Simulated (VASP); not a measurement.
Input of a VASP 6.6.1 run:

Contents of INCAR:

```
PREC     = Accurate       # precision mode
ENCUT    = 600            # plane-wave cutoff, eV
EDIFF    = 1E-6           # SCF threshold, eV
ISMEAR   = 0              # smearing method
SIGMA    = 0.15           # smearing width, eV
LREAL    = F              # projectors in reciprocal space
LASPH    = T              # aspherical terms in the spheres
NELM     = 120            # most SCF steps
ALGO     = Normal         # electronic algorithm
ISIF     = 2              # what is computed and relaxed
LWAVE    = F              # write WAVECAR
LCHARG   = T              # write CHGCAR
GGA      = PE             # functional
LELF     = T              # ELF
LVHAR    = T            
NBANDS   = 21             # bands
GGA_COMPAT= F
```

File KPOINTS:

```
regular mesh
0
Gamma
  3 3 3
```

POSCAR

```
MgSe
1.0
    5.2946286035      0.0000000000      0.0000000000
    0.0000000000      5.2946286035      0.0000000000
    0.0000000000      0.0000000000      5.2946286035
Mg Se
3 3
Direct
    0.5000000000      0.5000000000      0.0000000000
    0.5000000000      0.0000000000      0.5000000000
    0.0000000000      0.5000000000      0.5000000000
    0.0000000000      0.0000000000      0.5000000000
    0.0000000000      0.5000000000      0.0000000000
    0.5000000000      0.0000000000      0.0000000000
```

Potentials or basis: VASP PAW PBE potentials, release 64 (Mg, Se).

The run is started by

```sh
$ cat potpaw_PBE.64/Mg/POTCAR potpaw_PBE.64/Se/POTCAR > POTCAR
$ mpirun -np 1 vasp_std > vasp.out
```

Problem. What does it give for the pressure?

Solution. 0.0 GPa.

Problem. Predict the band gap on the k mesh.

Solution. Zero (band 12 reaches 2.42 eV, above the bottom of band 13 at 2.30 eV).

Caveat: the k points lie up to 0.40 Å⁻¹ apart.

Run time: the PBE single point behind this (6 atoms in its input) took 22 s of wall time on one MPI rank of Intel Xeon 6975P-C (Granite Rapids). The host was shared, so the time is rough.
